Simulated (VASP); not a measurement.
Runs of VASP 6.6.1 on Na. The structure is that of space group Fm-3m (No. 225), or close to it. The cells are those of the table. This isn't the form of Na at room conditions, which is bcc.

```csv
task,cell,k mesh,gap on the mesh (eV),pressure (GPa)
single point,"a = 2.277 Å, angles 60.0°, 1 atom",14 × 14 × 14,none,199.8
single point,"a = 2.084 Å, angles 60.0°, 1 atom",22 × 22 × 22,none,398.9
relaxation of cell and atoms,"relaxed to 400 GPa from a = 2.084 Å, angles 60.0°, 1 atom",22 × 22 × 22,none,400.0
single point,"a = 2.163 Å, angles 60.0°, 1 atom",22 × 22 × 22,none,299.1
single point,"a = 3.656 Å, angles 60.0°, 1 atom",6 × 6 × 6,none,(a)
relaxation of cell and atoms,"relaxed to 300 GPa from a = 2.163 Å, angles 60.0°, 1 atom",22 × 22 × 22,none,300.0
```

Alike in all rows: level r2SCAN; potentials or basis VASP PAW PBE potentials, release 64 (Na_pv); no spin polarisation; cutoff (eV) 550; smearing gaussian 0.1 eV.

Task: Fill in the values left out.

Result: (a) 0.9.

Caveats: the PAW data sets were made with another functional, which shifts forces and pressure a little; the cell stands under pressure (at least some runs); atoms lie so close that the PAW spheres overlap strongly, which falsifies energies and pressures (at least some runs); the cell is relaxed towards a set pressure, so the run minimises the enthalpy, not the energy (at least some runs).

A gap of «none» marks levels without a gap at the run's occupations.

Wall-clock times: r2SCAN single point (4 runs), 13 s to 2.3 min each; r2SCAN cell relaxation (2 runs), 3 to 5.1 min each. They ran on one MPI rank of Intel Xeon (Emerald Rapids) or Intel Xeon 8481C. Launch command: `mpirun -np 1 vasp_std > vasp.out`. This isn't a like-for-like benchmark. The hosts were shared with other jobs, which can slow a run.
